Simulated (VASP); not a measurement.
NbP:

```
CELL_PARAMETERS angstrom
-1.67492 1.67492 5.74011
1.67492 -1.67492 5.74011
1.67492 1.67492 -5.74011
ATOMIC_POSITIONS crystal
Nb 0.24988 0.74988 0.50000
Nb 0.49988 0.49988 0.00000
P 0.83275 0.33275 0.50000
P 0.08275 0.08275 0.00000
```

Base run:

| Property | Result |
| --- | --- |
| Program | VASP 6.6.1 |
| Functional | LDA |
| Potentials or basis | VASP PAW LDA potentials, release 64 (Nb_sv, P) |
| Cutoff | 500 eV |
| k mesh | 11 × 11 × 11 |
| Occupations | fermi-dirac, width 0.05 eV |
| Spin | no spin polarisation |
| Hubbard terms | Nb d U = 4.0 eV |

Its results: band gap on the k mesh zero (bands 18 and 19 overlap by 0.02 eV); pressure -3.8 GPa; largest force 0.004 eV/Å.

Problem. The run is repeated on the same cell with these changes: hubbard terms from Nb d U = 4.0 eV to Nb d U = 8.0 eV. What comes out?

Solution. Band gap on the k mesh zero (bands 18 and 19 overlap by 0.09 eV); pressure 2.0 GPa; largest force 0.009 eV/Å.

Caveats: U without spin polarisation on a metal has little footing; the U is typed as a test and isn't derived for this compound; the cell stands under tension (at least some runs).

Cost: of two timed runs behind this (LDA+U single point; inputs of 4 atoms), the shorter needed 11 min of wall time and the longer 13 min, on one MPI rank of virtual AMD Turin. Launch command: `mpirun -np 1 vasp_std > vasp.out`. The hosts were shared with other jobs.
